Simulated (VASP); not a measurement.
**TmH2: single point with PBE**

The system is TmH2.

```
Tm H
1.0
     3.61170    0.00000    0.00000
    -1.80585    3.12782    0.00000
     0.00000    0.00000    5.50844
Tm H
2 4
Direct
  0.33333 0.66667 0.25000
  0.66667 0.33333 0.75000
  0.33333 0.66667 0.75000
  0.66667 0.33333 0.25000
  0.00000 0.00000 0.00000
  0.00000 0.00000 0.50000
```

```json
{
 "Program": "VASP 6.6.1",
 "Task": "single point",
 "Functional": "PBE",
 "Potentials or basis": "VASP PAW PBE potentials, release 64 (Tm_3, H), 4f in core",
 "Cutoff": "500 eV",
 "k mesh": "12 × 12 × 8",
 "Occupations": "gaussian, width 0.1 eV",
 "Spin": "no spin polarisation"
}
```

The pressure is 0.6 GPa. The band gap on the k mesh is zero (bands 11 and 12 overlap by 2.43 eV).

Stress tensor (GPa, compression positive):
```
0.81 0.00 0.00
0.00 0.81 0.00
0.00 0.00 0.25
```

Levels at points of the mesh, in eV from the Fermi level:
```tsv
k point	band 9	band 10	band 11	band 12	band 13	band 14
(0.00, 0.00, 0.00)	-4.53	-1.65	0.39	0.39	1.31	1.31
(0.50, 0.00, 0.00)	-5.75	-5.34	0.27	0.47	0.76	2.62
(0.00, 0.00, 0.50)	-3.15	-3.15	0.40	0.40	0.40	0.40
(0.50, 0.00, 0.50)	-5.48	-5.48	-0.66	-0.66	1.90	1.90
```

Wall time 60 s on 1 thread of AMD EPYC 9R45 96-Core Processor (Zen 5), with other jobs on the host, peak memory 0.22 GiB.

Caveat: spin-orbit coupling is left out, which moves the levels of the heavy elements; the 4f electrons are frozen in the core, so they carry no moment and show no levels. Spin polarisation is off, so any magnetic state and its effect on volume and gap are missing.
